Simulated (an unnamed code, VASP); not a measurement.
## One calculation of WS2, two programs

```
CELL_PARAMETERS angstrom
3.05310 0.00000 0.00000
-1.52655 2.64406 0.00000
0.00000 0.00000 30.83257
ATOMIC_POSITIONS crystal
W 0.33333 0.66667 0.29190
S 0.66667 0.33333 0.34395
S 0.66667 0.33333 0.23985
```

Change from the starting cell: hydrostatic strain -4.0%.

Alike in both runs: task single point; functional PBE; k mesh 12 × 12 × 1; occupations fermi-dirac, width 0.02 eV; no spin polarisation.

|  | VASP | unnamed code |
| --- | --- | --- |
| version | VASP 6.6.1 | unnamed code |
| potentials or method | VASP PAW PBE potentials, release 64 (W_sv, S) | plane waves, PAW |
| plane-wave cutoff (eV) | 520 | 420 |
| valence electrons in the cell | 26 | 26 |

VASP gave:

* gap on the k mesh at the Fermi level (eV): 1.83
* rms of the force components (eV/Å): 0.159

Q: Which values does the unnamed code return?

A: gap on the k mesh at the Fermi level (eV): 1.83; rms of the force components (eV/Å): 0.157.

Atom by atom the forces differ by 0.002 eV/Å (rms over components).

Neither program's run includes spin-orbit coupling.

Time and hardware:

|  | VASP | unnamed code |
| --- | --- | --- |
| wall time | not given | 4.1 s |
| run on | 1 core | 2 threads |
| processor | AMD EPYC 7R13 | AMD EPYC 7R13 (Zen 3) |
| launch command | `mpirun -np 1 vasp_std > vasp.out` | `dft run input.yaml --threads 2 --pin off --max-ram 20275MiB --backend cpu --events-out ev --progress --plain --runs-dir out` |

Each time is that of a single run on a host shared with other jobs, which can slow it. A time includes anything else that the run computed. The unnamed code was a development build. These times show the scale of the cost.
